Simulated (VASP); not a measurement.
A run of VASP 6.6.1 is set up as follows.

The input INCAR:

```
SYSTEM = Sn
PREC = Accurate ; ENCUT = 600
EDIFF = 1E-7 ; ISMEAR = 0
SIGMA = 0.1 ; LREAL = .False.
LASPH = .True. ; NELM = 100
ALGO = Fast ; ISIF = 4
LWAVE = .False. ; LCHARG = .False.
GGA = CA ; IBRION = 2
NSW = 50 ; EDIFFG = -0.01
```

The input KPOINTS:

```
regular mesh
0
Gamma
  16 16 16
  0 0 0
```

File POSCAR:

```
Sn
1.0
   -2.8650793553      2.8650793553      1.5457119773
    2.8650793553     -2.8650793553      1.5457119773
    2.8650793553      2.8650793553     -1.5457119773
Sn
2
Direct
    0.0000000000      0.0000000000      0.0000000000
    0.7500000000      0.2500000000      0.5000000000
```

Potentials or basis: VASP PAW LDA potentials, release 64 (Sn_d).

Run with:

```sh
$ cat potpaw_LDA.64/Sn_d/POTCAR > POTCAR
$ mpirun -np 1 vasp_std > vasp.out
```

Problem. What does it give for the band gap on the k mesh?

Solution. Zero (bands 14 and 15 overlap by 4.60 eV).

Final structure:
```yaml
crystal:
  lattice:
    - [-2.86508, 2.86508, 1.54571]
    - [2.86508, -2.86508, 1.54571]
    - [2.86508, 2.86508, -1.54571]
  atoms:
    - { symbol: Sn, position: [0.00000, 0.00000, 0.00000] }
    - { symbol: Sn, position: [0.75000, 0.25000, 0.50000] }
```

Caveat: spin-orbit coupling is left out, which moves the levels of the heavy elements.

Run time: the LDA cell relaxation behind this (2 atoms in its input) took 6.5 min of wall time on one MPI rank of Intel Xeon Platinum 8275CL (Skylake/Cascade Lake). The host was shared, so the time is rough.
